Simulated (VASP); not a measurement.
Wanted: the native input for a VASP 6.6.1 run.

* Task: single point
* Functional: r2SCAN
* Potentials or basis: VASP PAW PBE potentials, release 64 (Pt, Se)
* Cutoff: 520 eV
* k mesh: 12 × 12 × 1
* Occupations: gaussian, width 0.01 eV
* Spin: no spin polarisation
* Dipole correction: yes
* Further INCAR settings: ALGO = Normal; EDIFF = 1e-06; NBANDS = 18

The system is PtSe2, a slab with vacuum.

```
Pt Se
1.0
     3.81387    0.00000    0.00000
    -1.90694    3.30291    0.00000
     0.00000    0.00000   30.06206
Pt Se
1 2
Cartesian
  0.0000 0.0000 9.0000
  0.0000 2.2019 10.2604
  1.9069 1.1010 7.7396
```

This cell differs from its parent crystal: strain +3.0%.

The input as run:

POSCAR

```
PtSe2
1.0
    3.8138707794      0.0000000000      0.0000000000
   -1.9069353897      3.3029089817      0.0000000000
    0.0000000000      0.0000000000     30.0620632936
Pt Se
1 2
Direct
    0.0000000000      0.0000000000      0.2993806484
    0.3333333333      0.6666666667      0.3413080586
    0.6666666667      0.3333333333      0.2574532381
```

INCAR.step1

```
SYSTEM = PtSe2
  PREC = Accurate
  ENCUT = 520
  ISMEAR = 0
  SIGMA = 0.01
  LREAL = .False.
  LASPH = .True.
  NELM = 60
  LDIPOL = .True.
  IDIPOL = 3
  DIPOL = 0.5 0.5 0.299
  NBANDS = 18
  GGA = PE
  ALGO = Normal
  EDIFF = 1E-4
  LWAVE = .True.
  LCHARG = .False.
```

INCAR.step2

```
SYSTEM = PtSe2
  PREC = Accurate
  ENCUT = 520
  EDIFF = 1E-6
  ISMEAR = 0
  SIGMA = 0.01
  LREAL = .False.
  LASPH = .True.
  NELM = 60
  ALGO = Normal
  ISIF = 2
  LWAVE = .False.
  LCHARG = .True.
  LDIPOL = .True.
  IDIPOL = 3
  DIPOL = 0.5 0.5 0.299
  METAGGA = R2SCAN
  LMIXTAU = .True.
  LELF = .True.
  LVHAR = .True.
  LVACPOTAV = .True.
  NBANDS = 18
  ISTART = 1
```

KPOINTS

```
regular mesh
0
Gamma
  12 12 1
  0 0 0
```

Potentials or basis: VASP PAW PBE potentials, release 64 (Pt, Se).

Command:

```bash
$ cat potpaw_PBE.64/Pt/POTCAR potpaw_PBE.64/Se/POTCAR > POTCAR
$ cp INCAR.step1 INCAR
$ mpirun -np 1 vasp_std > vasp.out
$ cp INCAR.step2 INCAR
$ mpirun -np 1 vasp_std > vasp.out
```

It gave:

The largest force is 0.006 eV/Å. The band gap on the k mesh is 1.45 eV (least direct gap 1.56 eV) and the ionisation potential of the upper face is 5.98 eV.

Caveat: the cell differs from its parent crystal (strain +3.0%); the PAW data sets were made with another functional, which shifts forces and pressure a little; spin-orbit coupling is left out, which moves the levels of the heavy elements.

Wall time 12 min on 1 thread of Intel(R) Xeon(R) Platinum 8559C (Emerald Rapids) (shared host), peak memory 0.54 GiB.
